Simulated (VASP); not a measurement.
# Cd3O (I4/mmm) in VASP: single point with PBE

Aim: the single point of Cd3O with PBE.

All numbers are computed with VASP 6.6.1; they aren't measurements. Logs are shortened: lines on timing, memory, paths and dates and some standing lists are left out, and cuts for length are marked.

## (1) The cell of the first run

It takes space group I4/mmm (No. 139, tetragonal). Conventional cell: a = 5.349 Å, b = 5.349 Å, c = 5.403 Å, α = 90.00°, β = 90.00°, γ = 90.00°. Within 3.6 Å of Cd (site symmetry -4m2) lie 6 Cd at 2.70 to 3.00 Å and 4 O at 3.00 Å. Within 3.6 Å of Cd (site symmetry 4/mmm) lie 2 O at 2.70 Å and 8 Cd at 3.00 Å. O (site symmetry 4/mmm) has 10 Cd at 2.70 to 3.00 Å within 3.6 Å.

The cell was generated, and may not be a known phase.

## (2) Single point, PBE

INCAR

```
  ALGO = Normal
  EDIFF = 1E-6
  ENCUT = 600
  GGA = PE
  GGA_COMPAT = F
  ISIF = 2
  ISMEAR = 0
  LASPH = T
  LCHARG = F
  LREAL = F
  LWAVE = F
  NBANDS = 29
  NELM = 120
  PREC = Accurate
  SIGMA = 0.2
```

KPOINTS

```
k-points
0
Gamma
  5 5 5
```

POSCAR

```
Cd3O
1.0
   -2.6746724222      2.6746724222      2.7015892459
    2.6746724222     -2.6746724222      2.7015892459
    2.6746724222      2.6746724222     -2.7015892459
Cd O
3 1
Direct
    0.7500000000      0.2500000000      0.5000000000
    0.2500000000      0.7500000000      0.5000000000
    0.5000000000      0.5000000000      0.0000000000
    0.0000000000      0.0000000000      0.0000000000
```

Potentials or basis: VASP PAW PBE potentials, release 64 (Cd, O).

Run with:

```bash
$ cat potpaw_PBE.64/Cd/POTCAR potpaw_PBE.64/O/POTCAR > POTCAR
$ mpirun -np 1 vasp_std > vasp.out
```

OUTCAR:

```text
EDIFF = 1E-6
   ENCUT = 600
   GGA = PE
   ISIF = 2
   ISMEAR = 0
   LASPH = T
   LREAL = F
   NELM = 120
   PREC = Accurate

 ion  position               nearest neighbor table
   1  0.750  0.250  0.500-   2 2.70   2 2.70   3 3.00   3 3.00   3 3.00   3 3.00   2 3.78   2 3.78
                             2 3.78   2 3.78
   2  0.250  0.750  0.500-   1 2.70   1 2.70   3 3.00   3 3.00   3 3.00   3 3.00   1 3.78   1 3.78
                             1 3.78   1 3.78
   3  0.500  0.500  0.000-   4 2.70   4 2.70   2 3.00   2 3.00   1 3.00   1 3.00   2 3.00   2 3.00
                             1 3.00   1 3.00
   4  0.000  0.000  0.000-   3 2.70   3 2.70

  LATTYP: Found a body centered tetragonal cell.
 ALAT       =     5.3493448444
 C/A-ratio  =     1.0100635964

  Lattice vectors:

 A1 = (  -2.6746724222,   2.6746724222,   2.7015892459)
 A2 = (   2.6746724222,  -2.6746724222,   2.7015892459)
 A3 = (   2.6746724222,   2.6746724222,  -2.7015892459)

Analysis of symmetry for initial positions (statically):
=====================================================================
 Subroutine PRICEL returns:
 Original cell was already a primitive cell.

 Routine SETGRP: Setting up the symmetry group for a
 body centered tetragonal supercell.

 Subroutine GETGRP returns: Found 16 space group operations
 (whereof 16 operations were pure point group operations)
 out of a pool of 16 trial point group operations.

The static configuration has the point symmetry D_4h.

Analysis of symmetry for dynamics (positions and initial velocities):
=====================================================================
 Subroutine PRICEL returns:
 Original cell was already a primitive cell.

 Routine SETGRP: Setting up the symmetry group for a
 body centered tetragonal supercell.

 Subroutine GETGRP returns: Found 16 space group operations
 (whereof 16 operations were pure point group operations)
 out of a pool of 16 trial point group operations.

The dynamic configuration has the point symmetry D_4h.

 Subroutine INISYM returns: Found 16 space group operations
 (whereof 16 operations are pure point group operations),
 and found     1 'primitive' translations

----------------------------------------------------------------------------------------

                                     Primitive cell

  volume of cell :      77.3073

  direct lattice vectors                    reciprocal lattice vectors
    -2.674672422  2.674672422  2.701589246     0.000000000  0.186938780  0.185076248
     2.674672422 -2.674672422  2.701589246     0.186938780  0.000000000  0.185076248
     2.674672422  2.674672422 -2.701589246     0.186938780  0.186938780  0.000000000

  length of vectors
     4.648260921  4.648260921  4.648260921     0.263057646  0.263057646  0.264371358

  position of ions in fractional coordinates (direct lattice)
     0.750000000  0.250000000  0.500000000
     0.250000000  0.750000000  0.500000000
     0.500000000  0.500000000  0.000000000
     0.000000000  0.000000000  0.000000000

  ion indices of the primitive-cell ions
   primitive index   ion index
                 1           1
                 2           2
                 3           3
                 4           4

----------------------------------------------------------------------------------------

 KPOINTS: k-points

Automatic generation of k-mesh.
 Grid dimensions read from file:
 generate k-points for:    5    5    5

 Generating k-lattice:

  Cartesian coordinates                     Fractional coordinates (reciprocal lattice)
     0.000000000  0.037387756  0.037015250     0.200000000  0.000000000 -0.000000000
     0.037387756  0.000000000  0.037015250     0.000000000  0.200000000 -0.000000000
     0.037387756  0.037387756  0.000000000     0.000000000  0.000000000  0.200000000

  Length of vectors
     0.052611529  0.052611529  0.052874272

  Shift w.r.t. Gamma in fractional coordinates (k-lattice)
     0.000000000  0.000000000  0.000000000

 Subroutine IBZKPT returns following result:
 ===========================================

 Found     18 irreducible k-points:

 Following reciprocal coordinates:
            Coordinates               Weight
  0.000000  0.000000  0.000000      1.000000
  0.200000 -0.000000  0.000000      8.000000
  0.400000 -0.000000  0.000000      8.000000
  0.200000  0.200000  0.000000      8.000000
  0.400000  0.200000  0.000000     16.000000
 -0.400000  0.200000 -0.000000     16.000000
[... 10 lines left out ...]
 -0.400000  0.400000  0.400000      4.000000
 -0.400000 -0.400000  0.400000      2.000000
   k-points           NKPTS =     18   k-points in BZ     NKDIM =     18   number of bands    NBANDS=     29
   number of dos      NEDOS =    301   number of ions     NIONS =      4
   total plane-waves  NPLWV =  64000
   dimension x,y,z NGX =    40 NGY =   40 NGZ =   40
   dimension x,y,z NGXF=    80 NGYF=   80 NGZF=   80
   ions per type =               3   1
   NGX,Y,Z   is equivalent  to a cutoff of  14.31, 14.31, 14.31 a.u.
   NGXF,Y,Z  is equivalent  to a cutoff of  28.61, 28.61, 28.61 a.u.
 SYSTEM =  unknown system
   PREC   = accura    normal or accurate (medium, high low for compatibility)
   ISTART =      0    job   : 0-new  1-cont  2-samecut
   ICHARG =      2    charge: 1-file 2-atom 10-const
   ISPIN  =      1    spin polarized calculation?
   LNONCOLLINEAR =      F non collinear calculations
   LSORBIT =      F    spin-orbit coupling
   LASPH  =      T    aspherical Exc in radial PAW
   ENCUT  =  600.0 eV  44.10 Ry    6.64 a.u.   9.28  9.28  9.28*2*pi/ulx,y,z
   NELM   =    120;   NELMIN=  2; NELMDL= -5     # of ELM steps
   EDIFF  = 0.1E-05   stopping-criterion for ELM
   LREAL  =      F    real-space projection
   EDIFFG = 0.1E-04   stopping-criterion for IOM
   NSW    =      0    number of steps for IOM
   IBRION =     -1    ionic relax: 0-MD 1-quasi-New 2-CG
   NFREE  =      0    steps in history (QN), initial steepest desc. (CG)
   ISIF   =      2    stress and relaxation
   ISYM   =      2    0-nonsym 1-usesym 2-fastsym
   POTIM  = 0.5000    time-step for ionic-motion
   TEBEG  =    0.0;   TEEND  =   0.0 temperature during run
   PSTRESS=    0.0 pullay stress
   NELECT =      42.0000    total number of electrons
   NUPDOWN=      -1.0000    fix difference up-down
   EMIN   =  10.00;   EMAX   =-10.00  energy-range for DOS
   EFERMI =   0.00;   METHOD = LEGACY
   ISMEAR =     0;   SIGMA  =   0.20  broadening in eV -4-tet -1-fermi 0-gaus
   EFERMI_NEDOS =   21; number of points for ismear=-14 and -15
   IALGO  =     38    algorithm
   IMIX   =      4    mixing-type and parameters
     AMIX     =   0.40;   BMIX     =  1.00
     AMIX_MAG =   1.60;   BMIX_MAG =  1.00
  volume/ion in A,a.u.               =      19.33       130.42
  Fermi-wavevector in a.u.,A,eV,Ry     =   1.335830  2.524352 24.278793  1.784441
  Thomas-Fermi vector in A             =   2.464504
   LORBIT       =      0    0 simple, 1 ext, 2 COOP (PROOUT), +10 PAW based schemes
   GGA     = PE    functional components
   LHFCALC =     F    Hartree Fock is set to
   AEXX    =    0.0000 exact exchange contribution
   IVDW    =     0    specifies the selected vdW correction
   LEPSILON=     F    determine dielectric tensor
   LRPA    =     F    only Hartree local field effects (RPA)
 non-spin polarized calculation
 Gauss-broadening in eV      SIGMA  =   0.20
  energy-cutoff  :      600.00
  volume of cell :       77.31
 maximum number of plane-waves:      2595
 NGX is ok and might be reduce to    40

 number of electron      42.0000001 magnetization

 Free energy of the ion-electron system (eV)
  ---------------------------------------------------
  ext. energy  EPLUGINS =         0.00000000
  ---------------------------------------------------
  free energy    TOTEN  =        -6.89942507 eV

  energy without entropy =       -6.85737153  energy(sigma->0) =       -6.87839830

 E-fermi :   1.8835     XC(G=0): -10.6952

 val. band max:        1.8289359877   @ k =   0.4000   0.4000   0.0000
 cond. band min:       1.9677613810   @ k =   0.2000   0.2000   0.2000
 fundamental gap:      0.1388253932
 Fermi energy:         1.8835049108

 k-point     1 :       0.0000    0.0000    0.0000
  band No.  band energies     occupation
      1     -14.3518      2.00000
      2      -7.9358      2.00000
      3      -7.3510      2.00000
      4      -7.3338      2.00000
      5      -7.3008      2.00000
      6      -7.3008      2.00000
[... 21 lines left out ...]
     28       9.4973      0.00000
     29       9.5704      0.00000

 k-point     2 :       0.2000   -0.0000    0.0000
  band No.  band energies     occupation
      1     -14.3259      2.00000
      2      -7.7429      2.00000
      3      -7.4326      2.00000
      4      -7.2788      2.00000
      5      -7.1651      2.00000
      6      -7.1198      2.00000
[... 21 lines left out ...]
     28       9.9372      0.00000
     29      10.3777      0.00000

 k-point     3 :       0.4000   -0.0000    0.0000
  band No.  band energies     occupation
      1     -14.2845      2.00000
      2      -7.3973      2.00000
      3      -7.2770      2.00000
      4      -7.0933      2.00000
      5      -7.0645      2.00000
      6      -6.9558      2.00000
[... 21 lines left out ...]
     28      11.4738      0.00000
     29      12.0417      0.00000

 k-point     4 :       0.2000    0.2000    0.0000
  band No.  band energies     occupation
      1     -14.2902      2.00000
      2      -7.3494      2.00000
      3      -7.2904      2.00000
      4      -7.1503      2.00000
      5      -7.0329      2.00000
      6      -6.9946      2.00000
[... 405 lines left out ...]
     28      10.0429      0.00000
     29      10.9822      0.00000

 k-point    17 :      -0.4000    0.4000    0.4000
  band No.  band energies     occupation
      1     -14.2905      2.00000
      2      -7.9080      2.00000
      3      -7.3201      2.00000
      4      -7.1702      2.00000
      5      -6.9366      2.00000
      6      -6.9062      2.00000
[... 21 lines left out ...]
     28      12.1769      0.00000
     29      13.4580      0.00000

 k-point    18 :      -0.4000   -0.4000    0.4000
  band No.  band energies     occupation
      1     -14.2829      2.00000
      2      -7.7260      2.00000
      3      -7.0560      2.00000
      4      -7.0560      2.00000
      5      -6.9885      2.00000
      6      -6.8921      2.00000
[... 21 lines left out ...]
     28      11.7851      0.00000
     29      13.1623      0.00000

------------------------ aborting loop because EDIFF is reached ----------------------------------------

  FORCE on cell =-STRESS in cart. coord.  units (eV):
  Direction    XX          YY          ZZ          XY          YZ          ZX
  --------------------------------------------------------------------------------------
  -------------------------------------------------------------------------------------
  Total        0.0639039      0.0639039      0.3930359      0.0000000     -0.0000000      0.0000000
  in kB        1.3243948      1.3243948      8.1455859      0.0000000     -0.0000000      0.0000000
  external PRESSURE =       3.5981252 kB  Pullay stress =       0.0000000 kB

 VOLUME and BASIS-vectors are now :
 -----------------------------------------------------------------------------
  energy-cutoff  :      600.00
  volume of cell :       77.31
      direct lattice vectors                 reciprocal lattice vectors
    -2.674672422  2.674672422  2.701589246     0.000000000  0.186938780  0.185076248
     2.674672422 -2.674672422  2.701589246     0.186938780  0.000000000  0.185076248
     2.674672422  2.674672422 -2.701589246     0.186938780  0.186938780  0.000000000

 POSITION                                       TOTAL-FORCE (eV/Angst)
 -----------------------------------------------------------------------------------
      0.00000      2.67467      1.35079         0.000000      0.000000      0.000000
      2.67467      0.00000      1.35079        -0.000000      0.000000     -0.000000
      0.00000      0.00000      2.70159         0.000000     -0.000000      0.000000
      0.00000      0.00000      0.00000         0.000000     -0.000000      0.000000
 -----------------------------------------------------------------------------------
    total drift:                               -0.000000     -0.000000      0.000000

  FREE ENERGIE OF THE ION-ELECTRON SYSTEM (eV)
  ---------------------------------------------------
  free  energy   TOTEN  =        -6.8994250656 eV

  energy  without entropy=       -6.8573715330  energy(sigma->0) =       -6.87839830
```

Wall time 62 s (1 thread of Intel Xeon 8481C, shared host); peak memory 0.25 GiB.

What came out:

| Item | Value |
| --- | --- |
| Free energy | -6.8994 eV |
| Pressure | 0.4 GPa |
| Band gap on the k mesh | zero (bands 21 and 22 overlap by 2.63 eV) |

Stress tensor (GPa, compression positive):
```
0.13 0.00 0.00
0.00 0.13 0.00
0.00 0.00 0.81
```

Levels at points of the mesh, in eV from the Fermi level:
```csv
k point,band 19,band 20,band 21,band 22,band 23,band 24
"(0.00, 0.00, 0.00)",-1.70,-1.70,2.25,3.17,3.17,4.03
```

The gap in the log of VASP goes by the Fermi energy; the results here count the filled bands.